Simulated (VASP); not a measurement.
# Na2TiSb2O (P1) in VASP: single point with PBE+U

Aim: the single point of Na2TiSb2O with PBE+U.

Program: VASP 6.6.1. These are calculated values, not measurements. Logs are shortened: lines on timing, memory, paths and dates and some standing lists are left out, and cuts for length are marked.

### Step 1. The cell of the first run

The typed cell holds 6 atoms: a = 4.159 Å, b = 4.205 Å, c = 8.683 Å, α = 78.76°, β = 76.23°, γ = 91.75°.

### Step 2. Single point, PBE+U, collinear spin

INCAR

```
PREC     = Accurate       # precision mode
ENCUT    = 520            # plane-wave cutoff, eV
EDIFF    = 1E-7           # SCF threshold, eV
ISMEAR   = 0              # smearing method
SIGMA    = 0.0125         # smearing width, eV
LREAL    = F              # projectors in reciprocal space
LASPH    = T              # aspherical terms in the spheres
NELM     = 150            # most SCF steps
ALGO     = Normal         # electronic algorithm
ISIF     = 2              # what is computed and relaxed
LWAVE    = F              # write WAVECAR
LCHARG   = T              # write CHGCAR
ISPIN    = 2              # spin polarisation
MAGMOM   = 0 0 0 0 -1 0   # initial moments
LORBIT   = 11             # projections on sites
LMAXMIX  = 4              # l up to which the mixer works
LDAU     = T              # DFT+U
LDAUTYPE = 2            
LDAUL    = -1 -1 2 -1     # shell
LDAUU    = 0 0 4.89 0     # U, eV
LDAUJ    = 0 0 0 0      
LDAUPRINT= 1            
GGA      = PE             # functional
LELF     = T              # ELF
LVHAR    = T            
NBANDS   = 34             # bands
```

KPOINTS

```
Automatic mesh
0
Gamma
  5 5 3
  0.5 0 0.5
```

POSCAR

```
Na2TiSb2O
1.0
   -0.0638000000      4.1585890000     -0.0120920000
    4.2040960000     -0.0638000000      0.0874770000
    1.8957460000      2.0715020000     -8.2163970000
Sb Na Ti O
2 2 1 1
Direct
    0.0790570000      0.1115910000      0.7440960000
    0.8554840000      0.8335910000      0.2211960000
    0.3499640000      0.3130420000      0.3528490000
    0.7126730000      0.6920180000      0.6462150000
    0.0251860000      0.5017280000      0.0036930000
    0.5017180000      0.5537580000      0.0152690000
```

Potentials or basis: VASP PAW PBE potentials, release 64 (Sb, Na_pv, Ti_sv, O).

Launch:

```sh
$ cat potpaw_PBE.64/Sb/POTCAR potpaw_PBE.64/Na_pv/POTCAR potpaw_PBE.64/Ti_sv/POTCAR potpaw_PBE.64/O/POTCAR > POTCAR
$ mpirun -np 1 vasp_std > vasp.out
```

OUTCAR:

```text
PREC = Accurate
   ENCUT = 520
   EDIFF = 1E-7
   ISMEAR = 0
   LREAL = F
   LASPH = T
   NELM = 150
   ISIF = 2
   ISPIN = 2
   LORBIT = 11
   GGA = PE

 ion  position               nearest neighbor table
   1  0.079  0.112  0.744-   4 2.68   4 3.01   5 3.01   5 3.03   3 3.24   4 3.25
   2  0.855  0.834  0.221-   5 2.54   3 2.85   5 3.02   3 3.13   3 3.28
   3  0.350  0.313  0.353-   2 2.85   2 3.13   1 3.24   2 3.28
   4  0.713  0.692  0.646-   1 2.68   1 3.01   1 3.25
   5  0.025  0.502  0.004-   6 2.02   6 2.18   2 2.54   1 3.01   2 3.02   1 3.03
   6  0.502  0.554  0.015-   5 2.02   5 2.18

  LATTYP: Found a triclinic cell.
 ALAT       =     4.1590959507
 B/A-ratio  =     1.4436911325
 C/A-ratio  =     2.0877086656
 COS(alpha) =     0.0282707562
 COS(beta)  =     0.2379432975
 COS(gamma) =     0.7140758666

  Lattice vectors:

 A1 = (   0.0638000000,  -4.1585890000,   0.0120920000)
 A2 = (   4.2678960000,  -4.2223890000,   0.0995690000)
 A3 = (  -1.8957460000,  -2.0715020000,   8.2163970000)

Analysis of symmetry for initial positions (statically):
=====================================================================
 Subroutine PRICEL returns:
 Original cell was already a primitive cell.

 Routine SETGRP: Setting up the symmetry group for a
 triclinic supercell.

 Subroutine GETGRP returns: Found  1 space group operations
 (whereof  1 operations were pure point group operations)
 out of a pool of  2 trial point group operations.

The static configuration has the point symmetry C_1 .

Analysis of symmetry for dynamics (positions and initial velocities):
=====================================================================
 Subroutine PRICEL returns:
 Original cell was already a primitive cell.

 Routine SETGRP: Setting up the symmetry group for a
 triclinic supercell.

 Subroutine GETGRP returns: Found  1 space group operations
[... 195 lines left out ...]
  o =  0.0827  v = -0.2414  0.8618 -0.4009  0.0602  0.1863  0.0000  0.0000  0.0000  0.0000  0.0000      0.0000  0.0000  0.0000  0.0000  0.0000  0.0000  0.0000  0.0000  0.0000  0.0000
  o =  0.0828  v =  0.0000  0.0000  0.0000  0.0000  0.0000 -0.2403  0.8612 -0.4023  0.0604  0.1873      0.0000  0.0000  0.0000  0.0000  0.0000  0.0000  0.0000  0.0000  0.0000  0.0000
  o =  0.2078  v =  0.0305 -0.0378 -0.5169 -0.2403 -0.8202  0.0000  0.0000  0.0000  0.0000  0.0000      0.0000  0.0000  0.0000  0.0000  0.0000  0.0000  0.0000  0.0000  0.0000  0.0000
  o =  0.2079  v =  0.0000  0.0000  0.0000  0.0000  0.0000  0.0306 -0.0378 -0.5171 -0.2396 -0.8203      0.0000  0.0000  0.0000  0.0000  0.0000  0.0000  0.0000  0.0000  0.0000  0.0000
  o =  0.3737  v = -0.0409  0.0538  0.0967 -0.9686  0.2189  0.0000  0.0000  0.0000  0.0000  0.0000      0.0000  0.0000  0.0000  0.0000  0.0000  0.0000  0.0000  0.0000  0.0000  0.0000
  o =  0.3741  v =  0.0000  0.0000  0.0000  0.0000  0.0000 -0.0409  0.0538  0.0960 -0.9688  0.2184      0.0000  0.0000  0.0000  0.0000  0.0000  0.0000  0.0000  0.0000  0.0000  0.0000

 number of electron      42.0000018 magnetization       0.0000566

 Free energy of the ion-electron system (eV)
  ---------------------------------------------------
  ext. energy  EPLUGINS =         0.00000000
  ---------------------------------------------------
  free energy    TOTEN  =       -24.11059916 eV

  energy without entropy =      -24.11041416  energy(sigma->0) =      -24.11050666

 E-fermi :   3.8632     XC(G=0):  -8.8653

 val. band max:        3.8524802560   @ k =   0.3000   0.2000   0.5000
 cond. band min:       3.8738034491   @ k =  -0.1000   0.0000   0.1667
 fundamental gap:      0.0213231931
 Fermi energy:         3.8631718746

 spin component 1

 k-point     1 :       0.1000    0.0000    0.1667
  band No.  band energies     occupation
      1     -55.1304      1.00000
      2     -31.3997      1.00000
      3     -31.2916      1.00000
      4     -31.1997      1.00000
      5     -20.0827      1.00000
      6     -20.0399      1.00000
[... 1721 lines left out ...]
     32      10.4627      0.00000
     33      11.3291      0.00000

 [... further k-points ...]

 [bands above 33 left out]

------------------------ aborting loop because EDIFF is reached ----------------------------------------

  FORCE on cell =-STRESS in cart. coord.  units (eV):
  Direction    XX          YY          ZZ          XY          YZ          ZX
  --------------------------------------------------------------------------------------
  -------------------------------------------------------------------------------------
  Total        3.9035281     -8.6461041      2.5681355      1.5472682      0.6820401     -3.4205153
  in kB       43.3685714    -96.0590468     28.5322322     17.1902977      7.5775314    -38.0022529
  external PRESSURE =      -8.0527478 kB  Pullay stress =       0.0000000 kB

 VOLUME and BASIS-vectors are now :
 -----------------------------------------------------------------------------
  energy-cutoff  :      520.00
  volume of cell :      144.21
      direct lattice vectors                 reciprocal lattice vectors
    -0.063800000  4.158589000 -0.012092000     0.002378472  0.240680703  0.061228728
     4.204096000 -0.063800000  0.087477000     0.236764264  0.003794000  0.055584484
     1.895746000  2.071502000 -8.216397000     0.002517243 -0.000313814 -0.121206170

 POSITION                                       TOTAL-FORCE (eV/Angst)
 -----------------------------------------------------------------------------------
      1.87471      1.86304     -6.10498         0.691496      1.160373     -0.545529
      3.86925      3.96263     -1.75486         2.231915      0.374754     -1.459287
      1.96264      2.16631     -2.87600        -0.369607     -0.477090     -0.061390
      4.08890      4.25820     -5.25764        -0.718643     -0.963336      0.349021
      2.11471      0.08038      0.01324        -0.872730      0.460659      1.383818
      2.32499      2.08274     -0.08308        -0.962431     -0.555360      0.333366
 -----------------------------------------------------------------------------------
    total drift:                               -0.000205      0.000202     -0.000418

  FREE ENERGIE OF THE ION-ELECTRON SYSTEM (eV)
  ---------------------------------------------------
  free  energy   TOTEN  =       -24.1105991639 eV

  energy  without entropy=      -24.1104141576  energy(sigma->0) =      -24.11050666

 total charge

# of ion       s       p       d       tot
------------------------------------------
    1        1.168   1.272   0.009   2.450
    2        1.170   1.312   0.016   2.498
    3        0.072   5.989   0.000   6.061
    4        0.081   5.993   0.000   6.074
    5        2.193   6.140   1.607   9.940
    6        1.569   3.348   0.000   4.917
--------------------------------------------------
tot          6.254  24.054   1.632  31.940

 magnetization (x)

# of ion       s       p       d       tot
------------------------------------------
    1        0.000   0.000  -0.000   0.000
    2        0.000   0.000  -0.000   0.000
    3        0.000   0.000   0.000   0.000
    4        0.000   0.000   0.000   0.000
    5       -0.000  -0.000  -0.001  -0.001
    6        0.000   0.000   0.000   0.000
--------------------------------------------------
tot          0.000   0.000  -0.001  -0.000
```

stdout:

```text
POSCAR found type information on POSCAR SbNaTiO
 POSCAR found :  4 types and       6 ions
 scaLAPACK will be used
 LDA part: xc-table for (Slater+PW92), standard interpolation
 POSCAR, INCAR and KPOINTS ok, starting setup
 FFT: planning ... GRIDC
 FFT: planning ... GRID_SOFT
 FFT: planning ... GRID
 WAVECAR not read
 entering main loop
```

Wall time 7.1 min (1 thread of Intel Xeon Platinum 8259CL at 2.50GHz (Skylake/Cascade Lake), shared host); peak memory 0.51 GiB.

What came out:

```yaml
Free_energy: -24.1106 eV
Pressure: -0.8 GPa
Largest_force: 2.693 eV/Å
Band_gap_on_the_k_mesh: zero (filled and empty bands overlap)
Net_moment: 0.00 μB per cell
Valence_electrons_inside_the_program's_atomic_spheres: Sb 2.45, 2.50; Na 6.06, 6.07; Ti 9.94; O 4.92
```

Forces on the atoms (eV/Å):
```
Sb   0.691  1.160 -0.546
Sb   2.232  0.375 -1.459
Na  -0.370 -0.477 -0.061
Na  -0.719 -0.963  0.349
Ti  -0.873  0.461  1.384
O   -0.962 -0.555  0.333
```

Levels at points of the mesh, in eV from the Fermi level:
Spin up:
```tsv
k point	band 18	band 19	band 20	band 21	band 22	band 23	band 24	band 25
(0.50, 0.00, 0.50)	-2.27	-1.44	-1.00	-0.38	0.28	1.11	2.51	2.57
```
Spin down:
| k point | band 17 | band 18 | band 19 | band 20 | band 21 | band 22 | band 23 | band 24 | band 25 | band 26 |
| --- | --- | --- | --- | --- | --- | --- | --- | --- | --- | --- |
| (0.50, 0.00, 0.50) | -2.56 | -2.27 | -1.44 | -1.01 | -0.38 | 0.28 | 1.11 | 2.51 | 2.57 | 2.68 |

Eigenvalues of the final occupation matrices:
```tsv
site	spin	trace	eigenvalues
site 5 d	1	0.81	0.07 0.08 0.08 0.21 0.37
site 5 d	2	0.81	0.07 0.08 0.08 0.21 0.37
```

Caveat: the stress differs along the axes, from -10 to 4 GPa; spin-orbit coupling is left out, which moves the levels of the heavy elements; forces of over 1 eV/Å act on the atoms, so gaps and moduli don't describe the material at rest.

The gap in the log of VASP goes by the Fermi energy; the results here count the filled bands.